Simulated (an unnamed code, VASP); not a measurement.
# Cu: VASP beside the unnamed code

File INCAR:

```
SYSTEM = Cu
PREC     = Accurate       ! precision mode
ENCUT    = 820            ! plane-wave cutoff, eV
EDIFF    = 1E-6           ! SCF threshold, eV
ISMEAR   = 0              ! smearing method
SIGMA    = 0.15           ! smearing width, eV
LREAL    = .False.        ! projectors in reciprocal space
LASPH    = .True.         ! aspherical terms in the spheres
NELM     = 120            ! most SCF steps
ALGO     = Normal         ! electronic algorithm
ISIF     = 2              ! what is computed and relaxed
LWAVE    = .False.        ! write WAVECAR
LCHARG   = .False.        ! write CHGCAR
GGA      = PS             ! functional
NBANDS   = 26             ! bands
GGA_COMPAT= .False.
```

The input KPOINTS:

```
Automatic mesh
0
Gamma
  24 24 12
  0 0 0
```

The input POSCAR:

```
Cu
1.0
    2.3884436216      0.0000000000      0.0000000000
   -1.1942218108      2.0684528518      0.0000000000
    0.0000000000      0.0000000000      4.4004685284
Cu
2
Direct
    0.3333333333      0.6666666667      0.2500000000
    0.6666666667      0.3333333333      0.7500000000
```

Input for the unnamed code:

```yaml
crystal:
  lattice:
    - [2.3884436216, 0.0, 0.0]
    - [-1.1942218108, 2.0684528518, 0.0]
    - [0.0, 0.0, 4.4004685284]
  atoms:
    - { symbol: Cu, position: [0.3333333333, 0.6666666667, 0.25] }
    - { symbol: Cu, position: [0.6666666667, 0.3333333333, 0.75] }
basis:
  ecutwfc: 520.0
kpoints:
  mp_grid: { grid: [24, 24, 12] }
hamiltonian:
  xc: pbesol
  pseudopotentials: { kind: paw }
scf:
  occupations: { method: gaussian, width: 0.15 }
output:
  forces: true
  stress: true
  eigenvalues: true
```

Alike in both runs: task single point; functional PBEsol; k mesh 24 × 24 × 12; occupations gaussian, width 0.15 eV; no spin polarisation.

|  | VASP | unnamed code |
| --- | --- | --- |
| version | VASP 6.6.1 | unnamed code |
| potentials or method | VASP PAW PBE potentials, release 64 (Cu_sv_GW) | scalar-relativistic, plane waves, PAW |
| plane-wave cutoff (eV) | 820 | 520 |
| valence electrons in the cell | 38 | 38 |

The unnamed code gave:

```
gap on the k mesh at the Fermi level (eV)                     : none
pressure (GPa)                                                : 10.8
traceless stress, the component that is largest in VASP (GPa) : -18.63
```

Q: Estimate VASP's values.

A: gap on the k mesh at the Fermi level (eV): none; pressure (GPa): 9.5; traceless stress, the component that is largest in VASP (GPa): -18.65.

VASP's potentials were made for PBE, not for PBEsol. A gap of «none» marks a metal or a gap that the smearing closes.

Time and hardware:

- unnamed code: 21 s of wall time on 1 thread of an Arm Neoverse N1, started by `dft run input.yaml --threads 1 --pin off --max-ram 2048MiB --backend cpu --events-out ev --progress --plain --runs-dir out`.

Each run was timed once on a shared host, so it is rough. A time includes anything else that the run computed. The unnamed code was a development build.
